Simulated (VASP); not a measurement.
# Zn16Se16F (a cell with a defect) in VASP: a series of runs

The runs below take Zn16Se16F (a cell with a defect) through single point, with PBE.

All numbers are computed with VASP 6.6.1; they aren't measurements. Logs are shortened: lines on timing, memory, paths and dates and some standing lists are left out, and cuts for length are marked.

### 1 The cell of the first run

The cell holds a defect, 33 atoms: a = 9.812 Å, b = 9.812 Å, c = 9.812 Å, α = 109.47°, β = 109.47°, γ = 109.47°.

### 2 Single point, PBE

INCAR reads:

```
SYSTEM = Zn16Se16F
ALGO = Normal
EDIFF = 1E-6
ENCUT = 520
GGA = PE
GGA_COMPAT = .FALSE.
ISIF = 2
ISMEAR = -1
ISYM = -1
LASPH = .TRUE.
LCHARG = .TRUE.
LELF = .TRUE.
LREAL = Auto
LVHAR = .TRUE.
LWAVE = .FALSE.
NBANDS = 170
NELECT = 296.0
NELM = 120
PREC = Accurate
SIGMA = 0.01
```

KPOINTS reads:

```
explicit points
1
Reciprocal
  0.25000000   0.25000000   0.25000000 1
```

POSCAR reads:

```
Zn16Se16F
1.0
   -5.6648850000      5.6648850000     -5.6648850000
    5.6648850000      5.6648850000      5.6648850000
    5.6648850000     -5.6648850000     -5.6648850000
Zn Se F
16 16 1
Direct
   -0.0265675048      0.0000783086      0.0002935470
   -0.0093836330      0.2486633136      0.7449414586
   -0.0020801087      0.5046346746      0.5048741525
   -0.0094002306      0.7447041514      0.2488753494
    0.2381912407      0.0000950670      0.7511776724
    0.2459526680      0.2553938910      0.5042073710
    0.2459782423      0.5040228897      0.2556691968
    0.2381912614      0.7509776213      0.0002975584
    0.4933422145      0.0000626332      0.4957165475
    0.4873054376      0.2492104256      0.2494104247
    0.4933563614      0.4955489922      0.0002985508
    0.5126482575      0.7706804357      0.7708741505
    0.7420665925      0.0000969572      0.2297443167
    0.7420763719      0.2294334496      0.0003005097
    0.7420202154      0.4961176877      0.7517346693
    0.7420442301      0.7514788054      0.4963904597
    0.0028391982      0.0000485283      0.2606202377
    0.0029009415      0.2604395908      0.0003045726
   -0.0080048886      0.5000255044      0.7504133047
   -0.0079980146      0.7501717247      0.5002493962
    0.2356452317      0.0000929577      0.0002937334
    0.2419025255      0.2499970208      0.7501436089
    0.2498643852      0.5078131333      0.5080593385
    0.2418821662      0.7499086952      0.2501824980
    0.4814108450      0.0000837061      0.7390914748
    0.4920514224      0.2502264823      0.5003451511
    0.4920580055      0.5001508213      0.2504544282
    0.4814233517      0.7389201277      0.0002995022
    0.7421097214      0.0000558567      0.4925548162
    0.7426102130      0.2612787126      0.2615031518
    0.7420963427      0.4922919347      0.0003096974
    0.7425200349      0.7397119816      0.7399722516
    0.7415050202      0.0001044102      0.0002944446
```

Potentials or basis: VASP PAW PBE potentials, release 64 (Zn, Se, F).

Launch:

```
$ cat potpaw_PBE.64/Zn/POTCAR potpaw_PBE.64/Se/POTCAR potpaw_PBE.64/F/POTCAR > POTCAR
$ mpirun -np 1 vasp_std > vasp.out
```

OUTCAR:

```text
SYSTEM = Zn16Se16F
   EDIFF = 1E-6
   ENCUT = 520
   GGA = PE
   ISIF = 2
   ISMEAR = -1
   ISYM = -1
   LASPH = .TRUE.
   LREAL = Auto
   NELECT = 296.0
   NELM = 120
   PREC = Accurate

 ion  position               nearest neighbor table
   1  0.973  0.000  0.000-  33 2.28  32 2.47  17 2.47  18 2.47  21 2.57
   2  0.991  0.249  0.745-  18 2.43  19 2.44  22 2.44  29 2.45
   3  0.998  0.505  0.505-  30 2.43  19 2.44  20 2.44  23 2.45
   4  0.991  0.745  0.249-  17 2.43  20 2.44  24 2.44  31 2.45
   5  0.238  0.000  0.751-  25 2.43  22 2.44  20 2.44  21 2.45
   6  0.246  0.255  0.504-  17 2.43  22 2.44  26 2.44  23 2.45
   7  0.246  0.504  0.256-  18 2.43  24 2.44  27 2.44  23 2.45
   8  0.238  0.751  0.000-  28 2.43  19 2.44  24 2.44  21 2.45
   9  0.493  0.000  0.496-  25 2.43  24 2.44  26 2.44  29 2.45
  10  0.487  0.249  0.249-  30 2.43  27 2.44  26 2.44  21 2.45
  11  0.493  0.496  0.000-  28 2.43  22 2.44  27 2.44  31 2.45
  12  0.513  0.771  0.771-  33 2.25  25 2.47  28 2.47  32 2.47  23 2.58
  13  0.742  0.000  0.230-  33 2.25  30 2.47  28 2.47  17 2.47  29 2.58
  14  0.742  0.229  0.000-  33 2.25  25 2.47  30 2.47  18 2.47  31 2.58
  15  0.742  0.496  0.752-  32 2.43  26 2.44  19 2.44  31 2.45
  16  0.742  0.751  0.496-  32 2.43  27 2.44  20 2.44  29 2.45
  17  0.003  0.000  0.261-   6 2.43   4 2.43   1 2.47  13 2.47
  18  0.003  0.260  0.000-   7 2.43   2 2.43   1 2.47  14 2.47
  19  0.992  0.500  0.750-   8 2.44   3 2.44   2 2.44  15 2.44
  20  0.992  0.750  0.500-   5 2.44   3 2.44   4 2.44  16 2.44
[... 11 lines left out ...]
  32  0.743  0.740  0.740-  16 2.43  15 2.43   1 2.47  12 2.47
  33  0.742  0.000  0.000-  14 2.25  12 2.25  13 2.25   1 2.28

IMPORTANT INFORMATION: All symmetrisations will be switched off!
NOSYMM: (Re-)initialisation of all symmetry stuff for point group C_1.

----------------------------------------------------------------------------------------

                                     Primitive cell

  volume of cell :     727.1655

  direct lattice vectors                    reciprocal lattice vectors
    -5.664885000  5.664885000 -5.664885000     0.000000000  0.088263045 -0.088263045
     5.664885000  5.664885000  5.664885000     0.088263045  0.088263045  0.000000000
     5.664885000 -5.664885000 -5.664885000     0.088263045  0.000000000 -0.088263045

  length of vectors
     9.811868639  9.811868639  9.811868639     0.124822795  0.124822795  0.124822795

  position of ions in fractional coordinates (direct lattice)
     0.973432495  0.000078309  0.000293547
     0.990616367  0.248663314  0.744941459
     0.997919891  0.504634675  0.504874153
     0.990599769  0.744704151  0.248875349
     0.238191241  0.000095067  0.751177672
     0.245952668  0.255393891  0.504207371
[... 25 lines left out ...]
     0.742520035  0.739711982  0.739972252
     0.741505020  0.000104410  0.000294445

  ion indices of the primitive-cell ions
   primitive index   ion index
                 1           1
                 2           2
                 3           3
                 4           4
                 5           5
                 6           6
[... 25 lines left out ...]
                32          32
                33          33

----------------------------------------------------------------------------------------

 KPOINTS: explicit points

Read explicit list of k-points.

 Found      1 k-points:

 Following reciprocal coordinates:
            Coordinates               Weight
  0.250000  0.250000  0.250000      1.000000
   k-points           NKPTS =      1   k-points in BZ     NKDIM =      1   number of bands    NBANDS=    170
   number of dos      NEDOS =    301   number of ions     NIONS =     33
   total plane-waves  NPLWV = 512000
   dimension x,y,z NGX =    80 NGY =   80 NGZ =   80
   dimension x,y,z NGXF=   160 NGYF=  160 NGZF=  160
   ions per type =              16  16   1
   NGX,Y,Z   is equivalent  to a cutoff of  13.55, 13.55, 13.55 a.u.
   NGXF,Y,Z  is equivalent  to a cutoff of  27.11, 27.11, 27.11 a.u.
 SYSTEM =  Zn16Se16F
   PREC   = accura    normal or accurate (medium, high low for compatibility)
   ISTART =      0    job   : 0-new  1-cont  2-samecut
   ICHARG =      2    charge: 1-file 2-atom 10-const
   ISPIN  =      1    spin polarized calculation?
   LNONCOLLINEAR =      F non collinear calculations
   LSORBIT =      F    spin-orbit coupling
   LASPH  =      T    aspherical Exc in radial PAW
   ENCUT  =  520.0 eV  38.22 Ry    6.18 a.u.  18.24 18.24 18.24*2*pi/ulx,y,z
   NELM   =    120;   NELMIN=  2; NELMDL= -5     # of ELM steps
   EDIFF  = 0.1E-05   stopping-criterion for ELM
   LREAL  =      T    real-space projection
   EDIFFG = 0.1E-04   stopping-criterion for IOM
   NSW    =      0    number of steps for IOM
   IBRION =     -1    ionic relax: 0-MD 1-quasi-New 2-CG
   NFREE  =      0    steps in history (QN), initial steepest desc. (CG)
   ISIF   =      2    stress and relaxation
   ISYM   =     -1    0-nonsym 1-usesym 2-fastsym
   POTIM  = 0.5000    time-step for ionic-motion
   TEBEG  =    0.0;   TEEND  =   0.0 temperature during run
   PSTRESS=    0.0 pullay stress
   NELECT =     296.0000    total number of electrons
   NUPDOWN=      -1.0000    fix difference up-down
   EMIN   =  10.00;   EMAX   =-10.00  energy-range for DOS
   EFERMI =   0.00;   METHOD = LEGACY
   ISMEAR =    -1;   SIGMA  =   0.01  broadening in eV -4-tet -1-fermi 0-gaus
   EFERMI_NEDOS =   21; number of points for ismear=-14 and -15
   IALGO  =     38    algorithm
   IMIX   =      4    mixing-type and parameters
     AMIX     =   0.40;   BMIX     =  1.00
     AMIX_MAG =   1.60;   BMIX_MAG =  1.00
  volume/ion in A,a.u.               =      22.04       148.70
  Fermi-wavevector in a.u.,A,eV,Ry     =   1.213280  2.292766 20.028428  1.472048
  Thomas-Fermi vector in A             =   2.348737
   LORBIT       =      0    0 simple, 1 ext, 2 COOP (PROOUT), +10 PAW based schemes
   GGA     = PE    functional components
   LHFCALC =     F    Hartree Fock is set to
   AEXX    =    0.0000 exact exchange contribution
   IVDW    =     0    specifies the selected vdW correction
   LEPSILON=     F    determine dielectric tensor
   LRPA    =     F    only Hartree local field effects (RPA)
 non-spin polarized calculation
  energy-cutoff  :      520.00
  volume of cell :      727.17
 maximum number of plane-waves:     19608
 NGX is ok and might be reduce to    72
   NGX = 37   NGY = 37   NGZ = 37

 number of electron     296.0000010 magnetization

 Free energy of the ion-electron system (eV)
  ---------------------------------------------------
  ext. energy  EPLUGINS =         0.00000000
  ---------------------------------------------------
  free energy    TOTEN  =       -96.71088206 eV

  energy without entropy =      -96.71088206  energy(sigma->0) =      -96.71088206

 E-fermi :   1.6204     XC(G=0):  -9.4166

 val. band max:        1.3479234281   @ k =   0.2500   0.2500   0.2500
 cond. band min:       4.4933942547   @ k =   0.2500   0.2500   0.2500
 fundamental gap:      3.1454708266
 Fermi energy:         1.6204315784

 k-point     1 :       0.2500    0.2500    0.2500
  band No.  band energies     occupation
      1     -20.5986      2.00000
      2     -11.2236      2.00000
      3     -11.2233      2.00000
      4     -11.2233      2.00000
      5     -11.0321      2.00000
      6     -10.7104      2.00000
[... 152 lines left out ...]
    159       5.4828      0.00000
    160       5.4828      0.00000
 [bands above 160 left out]

------------------------ aborting loop because EDIFF is reached ----------------------------------------

  FORCE on cell =-STRESS in cart. coord.  units (eV):
  Direction    XX          YY          ZZ          XY          YZ          ZX
  --------------------------------------------------------------------------------------
  -------------------------------------------------------------------------------------
  Total       23.2175749     23.2194468     23.2227571     -0.0254290     -0.0294096      0.0281241
  in kB       51.1557141     51.1598385     51.1671324     -0.0560281     -0.0647988      0.0619664
  external PRESSURE =      51.1608950 kB  Pullay stress =       0.0000000 kB

 VOLUME and BASIS-vectors are now :
 -----------------------------------------------------------------------------
  energy-cutoff  :      520.00
  volume of cell :      727.17
      direct lattice vectors                 reciprocal lattice vectors
    -5.664885000  5.664885000 -5.664885000     0.000000000  0.088263045 -0.088263045
     5.664885000  5.664885000  5.664885000     0.088263045  0.088263045  0.000000000
     5.664885000 -5.664885000 -5.664885000     0.088263045  0.000000000 -0.088263045

 POSITION                                       TOTAL-FORCE (eV/Angst)
 -----------------------------------------------------------------------------------
     -5.51228      5.51316     -5.51560        -0.001693      0.001892     -0.001542
      0.01693      2.80037     -8.42309        -0.000379      0.000326      0.002054
      0.06565      5.65174     -5.65446        -0.000971     -0.001871      0.001873
      0.01688      8.42045     -2.80282        -0.000400     -0.002411     -0.000802
      2.90655     -2.90547     -5.60412         0.004671     -0.004954      0.001046
      2.90976     -0.01621     -2.80279         0.002791      0.000315     -0.001037
[... 25 lines left out ...]
      4.17595      4.20482     -4.20777        -0.003444     -0.000360     -0.001204
     -4.19828      4.19946     -4.20162        -0.004810      0.004364     -0.004487
 -----------------------------------------------------------------------------------
    total drift:                               -0.050949      0.048714     -0.041237

  FREE ENERGIE OF THE ION-ELECTRON SYSTEM (eV)
  ---------------------------------------------------
  free  energy   TOTEN  =       -96.7108820566 eV

  energy  without entropy=      -96.7108820566  energy(sigma->0) =      -96.71088206
```

It took 8.1 min on 1 thread of Intel Xeon Platinum 8488C (Sapphire Rapids), shared host; peak memory 0.97 GiB.

What came out:

```yaml
Free_energy: -96.7109 eV
Largest_force: 0.024 eV/Å
```

Forces on the atoms (eV/Å):
```
Zn  -0.002  0.002 -0.002
Zn   0.000  0.000  0.002
Zn  -0.001 -0.002  0.002
Zn   0.000 -0.002 -0.001
Zn   0.005 -0.005  0.001
Zn   0.003  0.000 -0.001
Zn   0.003  0.000 -0.001
Zn   0.005 -0.001  0.005
Zn   0.002 -0.002 -0.001
Zn   0.001 -0.005  0.005
Zn   0.002  0.001  0.002
Zn  -0.009 -0.012  0.011
Zn   0.011 -0.012 -0.009
Zn   0.012  0.009  0.012
Zn   0.000 -0.002 -0.001
Zn   0.000  0.000  0.002
Se  -0.001  0.002 -0.005
Se   0.001  0.003 -0.002
Se  -0.006  0.005 -0.004
Se  -0.004  0.005 -0.006
Se   0.015 -0.015  0.011
Se  -0.005  0.005 -0.007
Se  -0.004  0.004 -0.003
Se  -0.003  0.005 -0.007
Se   0.000 -0.001  0.007
Se  -0.005  0.005 -0.005
Se  -0.005  0.005 -0.004
Se   0.000 -0.006  0.001
Se  -0.004  0.006  0.002
Se   0.004 -0.002  0.002
Se  -0.003  0.003 -0.003
Se  -0.003  0.000 -0.001
F   -0.005  0.004 -0.004
```

Caveat: the cell carries a net charge on a neutralising background, which shifts energy and pressure; the cell is charged against a uniform background, so pressure and absolute levels hang on convention.

### 3 Single point, PBE

INCAR reads:

```
PREC = Accurate
ENCUT = 520
EDIFF = 1E-6
ISMEAR = -1
SIGMA = 0.01
LREAL = Auto
LASPH = True
NELM = 120
ALGO = Normal
ISIF = 2
LWAVE = False
LCHARG = False
GGA = PE
NELECT = 296.0
NBANDS = 170
GGA_COMPAT = False
ISYM = -1
```

KPOINTS is that of step 2.

POSCAR reads:

```
Zn16Se16F
1.0
   -5.6648850000      5.6648850000     -5.6648850000
    5.6648850000      5.6648850000      5.6648850000
    5.6648850000     -5.6648850000     -5.6648850000
Zn Se F
16 16 1
Direct
   -0.0086065363     -0.0005602292     -0.0049422810
   -0.0017314602      0.2549192505      0.7546595642
   -0.0086033970      0.4953558776      0.4991628785
   -0.0268170372      0.7507643260      0.2504870935
    0.2468002998      0.0061597683      0.7545699343
    0.2468033968      0.2548420152      0.5059188861
    0.2386919842      0.5019756410      0.2504957179
    0.2386838300      0.7507569746      0.0016921204
    0.4875076329     -0.0003821102      0.4993370271
    0.4941092640      0.2465813072      0.2504881632
    0.5129189164      0.5209403710      0.0206646670
    0.4940901742      0.7507527058      0.7462938984
    0.7427555584     -0.0194012641      0.2505008626
    0.7427282297      0.2466821417      0.0018663040
    0.7427468485      0.5021240610      0.7464116088
    0.7427027017      0.7507392320      0.4803042751
    0.0035710322      0.0114701568      0.2504777014
   -0.0072869056      0.2507563598      0.0005054114
   -0.0072744466      0.5007689281      0.7504711267
    0.0035431666      0.7507609764      0.5111861060
    0.2427072194      0.0007457544      0.0004618691
    0.2503042269      0.2582598526      0.7580076308
    0.2427049611      0.5007274227      0.5004767649
    0.2355738366      0.7507866110      0.2505144466
    0.4927464364      0.0008072976      0.7505331670
    0.4927435824      0.2508156032      0.5005341694
    0.4819408212      0.4898366596      0.2504711279
    0.4819631584      0.7507709493     -0.0104258112
    0.7428591245      0.0116671998      0.5114010273
    0.7428035764      0.2432565871      0.2505179790
    0.7428651522      0.4900594735     -0.0102155231
    0.7427957480      0.7507705718      0.7429744939
    0.7426189169     -0.2492220679      0.2505004738
```

Potentials or basis: VASP PAW PBE potentials, release 64 (Zn, Se, F).

Launch:

```
$ cat potpaw_PBE.64/Zn/POTCAR potpaw_PBE.64/Se/POTCAR potpaw_PBE.64/F/POTCAR > POTCAR
$ mpirun -np 1 vasp_std > vasp.out
```

Wall time 6.7 min (1 thread of Intel Xeon Platinum 8488C (Sapphire Rapids), shared host); peak memory 0.97 GiB.

It converged, with:

```yaml
Free_energy: -96.7114 eV
Largest_force: 0.019 eV/Å
```

Forces in eV/Å, atoms in the order of the input:
```
Zn   0.004  0.002 -0.002
Zn   0.005 -0.002  0.002
Zn   0.003  0.002 -0.002
Zn   0.000  0.000  0.000
Zn  -0.001 -0.003 -0.002
Zn  -0.001  0.002  0.003
Zn   0.000 -0.005  0.001
Zn   0.000  0.000  0.004
Zn   0.004  0.000  0.000
Zn   0.003 -0.005  0.003
Zn  -0.003 -0.005  0.005
Zn   0.003 -0.002  0.004
Zn   0.005  0.003  0.005
Zn  -0.002  0.003  0.004
Zn  -0.002 -0.004 -0.002
Zn   0.005 -0.004 -0.004
Se   0.001  0.000 -0.006
Se  -0.004  0.005 -0.003
Se  -0.004  0.003 -0.004
Se   0.002  0.006 -0.001
Se  -0.003  0.005 -0.004
Se  -0.001  0.005 -0.004
Se  -0.003  0.004 -0.004
Se   0.015 -0.009  0.009
Se  -0.006  0.003 -0.003
Se  -0.006  0.004 -0.002
Se  -0.002 -0.003  0.001
Se  -0.002 -0.002  0.002
Se   0.001 -0.001  0.001
Se  -0.005 -0.009 -0.003
Se   0.001  0.003 -0.002
Se  -0.004  0.002  0.007
F   -0.001  0.000 -0.001
```

Levels at points of the mesh, in eV from the Fermi level:
```
           k point  band 145  band 146  band 147  band 148  band 149  band 150  band 151  band 152
(0.25, 0.25, 0.25)     -0.39     -0.27     -0.27     -0.27      2.88      2.88      2.88      2.98
```

Caveat: the cell carries a net charge on a neutralising background, which shifts energy and pressure; the cell is charged against a uniform background, so pressure and absolute levels hang on convention.

### 4 Single point, PBE

INCAR reads:

```
SYSTEM = Zn16Se16F
  PREC = Accurate
  ENCUT = 520
  EDIFF = 1E-6
  ISMEAR = -1
  SIGMA = 0.01
  LREAL = Auto
  LASPH = .True.
  NELM = 120
  ALGO = Normal
  ISIF = 2
  LWAVE = .False.
  LCHARG = .False.
  GGA = PE
  NBANDS = 170
  NELECT = 296.0
  GGA_COMPAT = .False.
  ISYM = -1
```

KPOINTS is that of step 3.

POSCAR reads:

```
Zn16Se16F
1.0
   -5.6648850000      5.6648850000     -5.6648850000
    5.6648850000      5.6648850000      5.6648850000
    5.6648850000     -5.6648850000     -5.6648850000
Zn Se F
16 16 1
Direct
   -0.0265675296      0.0000782893      0.0002934746
   -0.0093836856      0.2486633003      0.7449414242
   -0.0020800952      0.5046346925      0.5048741501
   -0.0094001908      0.7447041732      0.2488753964
    0.2381912431      0.0000950593      0.7511777379
    0.2459526539      0.2553938871      0.5042073228
    0.2459782502      0.5040229413      0.2556691795
    0.2381912431      0.7509775574      0.0002975347
    0.4933421420      0.0000625785      0.4957165062
    0.4873053910      0.2492103547      0.2494103587
    0.4933563523      0.4955489829      0.0002985056
    0.5126482709      0.7706804286      0.7708741660
    0.7420666086      0.0000970011      0.2297443814
    0.7420764058      0.2294334307      0.0003005357
    0.7420201822      0.4961176617      0.7517346778
    0.7420441898      0.7514788032      0.4963904828
    0.0028392456      0.0000485447      0.2606202950
    0.0029009415      0.2604395323      0.0003045958
   -0.0080049286      0.5000255080      0.7504132917
   -0.0079980441      0.7501717158      0.5002494314
    0.2356452073      0.0000929410      0.0002936512
    0.2419025276      0.2499970432      0.7501436481
    0.2498643838      0.5078131330      0.5080593869
    0.2418821388      0.7499086919      0.2501824838
    0.4814108318      0.0000836734      0.7390914379
    0.4920513832      0.2502264388      0.5003451085
    0.4920580029      0.5001507533      0.2504544223
    0.4814233652      0.7389201193      0.0002994765
    0.7421096810      0.0000558705      0.4925548356
    0.7426102207      0.2612787373      0.2615031903
    0.7420963532      0.4922919000      0.0003097150
    0.7425200159      0.7397119271      0.7399722148
    0.7415049908      0.0001044152      0.0002944455
```

Launch:

```
$ cat potpaw_PBE.64/Zn/POTCAR potpaw_PBE.64/Se/POTCAR potpaw_PBE.64/F/POTCAR > POTCAR
$ mpirun -np 1 vasp_std > vasp.out
```

Wall time 6.7 min (1 thread of Intel Xeon Platinum 8488C (Sapphire Rapids), shared host); peak memory 0.96 GiB.

Results (log left out):

| Quantity | Value |
| --- | --- |
| Free energy | -96.7109 eV |
| Largest force | 0.024 eV/Å |

Forces on the atoms (eV/Å):
```
Zn  -0.002  0.002 -0.002
Zn   0.000  0.000  0.002
Zn  -0.001 -0.002  0.002
Zn   0.000 -0.002 -0.001
Zn   0.005 -0.005  0.001
Zn   0.003  0.000 -0.001
Zn   0.003  0.000 -0.001
Zn   0.005 -0.001  0.005
Zn   0.002 -0.002 -0.001
Zn   0.001 -0.005  0.005
Zn   0.002  0.001  0.002
Zn  -0.009 -0.012  0.011
Zn   0.011 -0.012 -0.009
Zn   0.012  0.009  0.012
Zn   0.000 -0.002 -0.001
Zn   0.000  0.000  0.002
Se  -0.001  0.002 -0.005
Se   0.001  0.003 -0.002
Se  -0.006  0.005 -0.004
Se  -0.004  0.005 -0.006
Se   0.015 -0.015  0.011
Se  -0.005  0.005 -0.007
Se  -0.004  0.004 -0.003
Se  -0.003  0.005 -0.007
Se   0.000 -0.001  0.007
Se  -0.005  0.005 -0.005
Se  -0.005  0.005 -0.004
Se   0.000 -0.006  0.001
Se  -0.004  0.006  0.002
Se   0.004 -0.002  0.002
Se  -0.003  0.003 -0.003
Se  -0.003  0.000 -0.001
F   -0.005  0.004 -0.004
```

Levels at points of the mesh, in eV from the Fermi level:
```
           k point  band 146  band 147  band 148  band 149  band 150  band 151
(0.25, 0.25, 0.25)     -0.28     -0.27     -0.27      2.87      2.87      2.87
```

Caveat: the cell carries a net charge on a neutralising background, which shifts energy and pressure; the cell is charged against a uniform background, so pressure and absolute levels hang on convention.
